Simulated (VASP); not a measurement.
# Li2O (Cm) in VASP: single point with PBEsol

Aim: the single point of Li2O with PBEsol.

Everything below comes from runs of VASP 6.6.1. Logs are shortened: lines on timing, memory, paths and dates and some standing lists are left out, and cuts for length are marked.

## Step 1: The cell of the first run

Symmetry: Cm, No. 8, monoclinic system. Conventional cell: a = 5.826 Å, b = 3.458 Å, c = 3.423 Å, α = 90.00°, β = 124.61°, γ = 90.00°. Within 2.8 Å of Li (site symmetry m) lie 4 O at 2.08 to 2.13 Å and 6 Li at 2.26 to 2.55 Å. Within 2.5 Å of Li (site symmetry m) lie 4 O at 1.91 to 2.22 Å and 3 Li at 2.26 to 2.32 Å. Within 2.5 Å of O (site symmetry m) lie 8 Li at 1.91 to 2.22 Å.

## Step 2: Single point, PBEsol (strained and its atoms moved)

Input file INCAR:

```
SYSTEM = Li2O
  PREC = Accurate
  ENCUT = 520
  EDIFF = 1E-6
  ISMEAR = 0
  SIGMA = 0.02
  LREAL = .FALSE.
  LASPH = .TRUE.
  NELM = 100
  ALGO = Normal
  ISIF = 2
  LWAVE = .FALSE.
  LCHARG = .FALSE.
  GGA = PS
  NBANDS = 13
```

Input file KPOINTS:

```
regular mesh
0
G
  8 8 8
  0 0 0
```

Input file POSCAR:

```
Li2O
1.0
   -0.0326332350      2.4122496550      2.3776071550
    2.4122496550     -0.0326332350      2.3776071550
    2.4201712400      2.4201712400     -0.0405548200
Li O
2 1
Direct
    0.2435441248      0.2435441248      0.2762359726
    0.7725540200      0.7725540200      0.7001439258
   -0.0160981448     -0.0160981448      0.0236201016
```

Potentials or basis: VASP PAW PBE potentials, release 64 (Li_sv, O).

Started as:

```sh
cat potpaw_PBE.64/Li_sv/POTCAR potpaw_PBE.64/O/POTCAR > POTCAR
mpirun -np 1 vasp_std > vasp.out
```

OUTCAR:

```text
SYSTEM = Li2O
   PREC = Accurate
   ENCUT = 520
   EDIFF = 1E-6
   ISMEAR = 0
   LREAL = .FALSE.
   LASPH = .TRUE.
   NELM = 100
   ISIF = 2
   GGA = PS

 ion  position               nearest neighbor table
   1  0.244  0.244  0.276-   3 2.08   3 2.08   3 2.11   3 2.13   2 2.26   2 2.32   2 2.32   2 2.55
                             2 2.55   2 2.55
   2  0.773  0.773  0.700-   3 1.91   3 2.07   3 2.22   3 2.22   1 2.26   1 2.32   1 2.32   1 2.55
                             1 2.55   1 2.55
   3  0.984  0.984  0.024-   2 1.91   2 2.07   1 2.08   1 2.08   1 2.11   1 2.13   2 2.22   2 2.22

  LATTYP: Found a base centered monoclinic cell.
 ALAT       =     5.8255653585
 B/A-ratio  =     0.5935194833
 C/A-ratio  =     0.5875617281
 COS(beta)  =    -0.5679635978

  Lattice vectors:

 A1 = (   0.0326332350,  -2.4122496550,  -2.3776071550)
 A2 = (  -2.4122496550,   0.0326332350,  -2.3776071550)
 A3 = (   2.4201712400,   2.4201712400,  -0.0405548200)

Analysis of symmetry for initial positions (statically):
=====================================================================
 Subroutine PRICEL returns:
 Original cell was already a primitive cell.

 Routine SETGRP: Setting up the symmetry group for a
 base centered monoclinic supercell.

 Subroutine GETGRP returns: Found  2 space group operations
 (whereof  2 operations were pure point group operations)
 out of a pool of  4 trial point group operations.

The static configuration has the point symmetry C_1h.

Analysis of symmetry for dynamics (positions and initial velocities):
=====================================================================
 Subroutine PRICEL returns:
 Original cell was already a primitive cell.

 Routine SETGRP: Setting up the symmetry group for a
 base centered monoclinic supercell.

 Subroutine GETGRP returns: Found  2 space group operations
 (whereof  2 operations were pure point group operations)
 out of a pool of  4 trial point group operations.

The dynamic configuration has the point symmetry C_1h.

 Subroutine INISYM returns: Found  2 space group operations
 (whereof  2 operations are pure point group operations),
 and found     1 'primitive' translations

----------------------------------------------------------------------------------------

                                     Primitive cell

  volume of cell :      28.3727

  direct lattice vectors                    reciprocal lattice vectors
    -0.032633235  2.412249655  2.377607155    -0.202761464  0.206256082  0.208546679
     2.412249655 -0.032633235  2.377607155     0.206256082 -0.202761464  0.208546679
     2.420171240  2.420171240 -0.040554820     0.204878922  0.204878922 -0.205052061

[... 94 lines left out ...]
   TEBEG  =    0.0;   TEEND  =   0.0 temperature during run
   PSTRESS=    0.0 pullay stress
   NELECT =      12.0000    total number of electrons
   NUPDOWN=      -1.0000    fix difference up-down
   EMIN   =  10.00;   EMAX   =-10.00  energy-range for DOS
   EFERMI =   0.00;   METHOD = LEGACY
   ISMEAR =     0;   SIGMA  =   0.02  broadening in eV -4-tet -1-fermi 0-gaus
   EFERMI_NEDOS =   21; number of points for ismear=-14 and -15
   IALGO  =     38    algorithm
   IMIX   =      4    mixing-type and parameters
     AMIX     =   0.40;   BMIX     =  1.00
     AMIX_MAG =   1.60;   BMIX_MAG =  1.00
  volume/ion in A,a.u.               =       9.46        63.82
  Fermi-wavevector in a.u.,A,eV,Ry     =   1.228858  2.322204 20.546041  1.510091
  Thomas-Fermi vector in A             =   2.363767
   LORBIT       =      0    0 simple, 1 ext, 2 COOP (PROOUT), +10 PAW based schemes
   GGA     = PS    functional components
   LHFCALC =     F    Hartree Fock is set to
   AEXX    =    0.0000 exact exchange contribution
   IVDW    =     0    specifies the selected vdW correction
   LEPSILON=     F    determine dielectric tensor
   LRPA    =     F    only Hartree local field effects (RPA)
 non-spin polarized calculation
 Gauss-broadening in eV      SIGMA  =   0.02
  energy-cutoff  :      520.00
  volume of cell :       28.37
 maximum number of plane-waves:       776
 NGX is ok and might be reduce to    28
   NGX = 13   NGY = 13   NGZ = 13

 number of electron      12.0000000 magnetization

 Free energy of the ion-electron system (eV)
  ---------------------------------------------------
  ext. energy  EPLUGINS =         0.00000000
  ---------------------------------------------------
  free energy    TOTEN  =       -14.50760582 eV

  energy without entropy =      -14.50760582  energy(sigma->0) =      -14.50760582

 E-fermi :   0.9273     XC(G=0):  -9.3269

 val. band max:        0.6804362922   @ k =   0.0000   0.0000   0.0000
 cond. band min:       4.7336202728   @ k =   0.0000   0.0000   0.0000
 fundamental gap:      4.0531839806
 Fermi energy:         0.9273307557

 k-point     1 :       0.0000    0.0000    0.0000
  band No.  band energies     occupation
      1     -42.0780      2.00000
      2     -41.8339      2.00000
      3     -14.5798      2.00000
      4       0.2928      2.00000
      5       0.6132      2.00000
      6       0.6804      2.00000
      7       4.7336      0.00000
      8      11.5182      0.00000
      9      11.5773      0.00000
     10      11.8914      0.00000
     11      17.3093      0.00000
     12      17.8358      0.00000
     13      18.7089      0.00000
[... 354 lines left out ...]
  band No.  band energies     occupation
      1     -42.0452      2.00000
      2     -41.8601      2.00000
      3     -14.4856      2.00000
      4      -0.5604      2.00000
      5       0.0816      2.00000
      6       0.3210      2.00000
      7       5.9167      0.00000
      8      11.2077      0.00000
      9      11.7378      0.00000
     10      12.8005      0.00000
     11      14.2224      0.00000
     12      18.6015      0.00000
     13      19.6871      0.00000

 [... further k-points ...]
[... 5 lines left out ...]
  --------------------------------------------------------------------------------------
  -------------------------------------------------------------------------------------
  Total       -1.7213251     -1.7213251     -1.2983754     -0.1408374      0.2223696      0.2223697
  in kB      -97.2014187    -97.2014187    -73.3178959     -7.9529398     12.5569796     12.5569845
  external PRESSURE =     -89.2402444 kB  Pullay stress =       0.0000000 kB

 VOLUME and BASIS-vectors are now :
 -----------------------------------------------------------------------------
  energy-cutoff  :      520.00
  volume of cell :       28.37
      direct lattice vectors                 reciprocal lattice vectors
    -0.032633235  2.412249655  2.377607155    -0.202761464  0.206256082  0.208546679
     2.412249655 -0.032633235  2.377607155     0.206256082 -0.202761464  0.208546679
     2.420171240  2.420171240 -0.040554820     0.204878922  0.204878922 -0.205052061

 POSITION                                       TOTAL-FORCE (eV/Angst)
 -----------------------------------------------------------------------------------
      1.24808      1.24808      1.14690        -0.265848     -0.265848      0.225068
      3.53285      3.53285      3.64527         0.443040      0.443040     -0.591749
      2.39847      2.39847      4.67771        -0.177192     -0.177192      0.366681
 -----------------------------------------------------------------------------------
    total drift:                               -0.000449     -0.000449      0.001021

  FREE ENERGIE OF THE ION-ELECTRON SYSTEM (eV)
  ---------------------------------------------------
  free  energy   TOTEN  =       -14.5076058227 eV

  energy  without entropy=      -14.5076058227  energy(sigma->0) =      -14.50760582
```

stdout:

```text
POSCAR found type information on POSCAR LiO
 POSCAR found :  2 types and       3 ions
 scaLAPACK will be used
 -----------------------------------------------------------------------------
|                                                                             |
|                                                                             |
|     You enforced a specific xc type in the INCAR file but a different       |
|     I HOPE YOU KNOW WHAT YOU ARE DOING!                                     |
|                                                                             |
 -----------------------------------------------------------------------------

 LDA part: xc-table for (Slater+PW92), standard interpolation
 POSCAR, INCAR and KPOINTS ok, starting setup
 FFT: planning ... GRIDC
 FFT: planning ... GRID_SOFT
 FFT: planning ... GRID
 WAVECAR not read
 entering main loop
```

Run time: 28 s. Hardware: 1 thread of Intel Xeon 6975P-C, shared host; peak memory 0.18 GiB.

What came out:

```
Free energy            : -14.5076 eV
Largest force          : 0.862 eV/Å
Band gap on the k mesh : 4.05 eV, direct
```

Forces on the atoms (eV/Å):
```
Li  -0.266 -0.266  0.225
Li   0.443  0.443 -0.592
O   -0.177 -0.177  0.367
```

Levels at points of the mesh, in eV from the valence-band top:
```
           k point  band 3  band 4  band 5  band 6  band 7  band 8  band 9  band 10
(0.00, 0.00, 0.00)  -15.26   -0.39   -0.07    0.00    4.05   10.84   10.90    11.21
(0.50, 0.00, 0.00)  -15.05   -2.63   -0.73   -0.34    7.93    8.42   10.62    11.41
(0.50, 0.50, 0.00)  -15.00   -1.62   -1.43   -1.31    4.45   11.74   12.26    12.70
(0.00, 0.00, 0.50)  -15.13   -2.53   -0.46   -0.39    7.86    8.28   11.19    11.67
(0.50, 0.00, 0.50)  -15.03   -1.63   -1.38   -1.15    4.42   11.56   12.24    12.65
(0.50, 0.50, 0.50)  -15.04   -2.61   -0.69   -0.45    8.07    8.33   10.23    11.39
```

Caveat: the cell differs from its parent crystal (strained and its atoms moved); the cutoff is under 1.25 times the usual one of these potentials, so pressure, stress and relaxed cells hold a basis-set (Pulay) error; the PAW data sets were made with another functional, which shifts forces and pressure a little. A k mesh can miss the band edges.
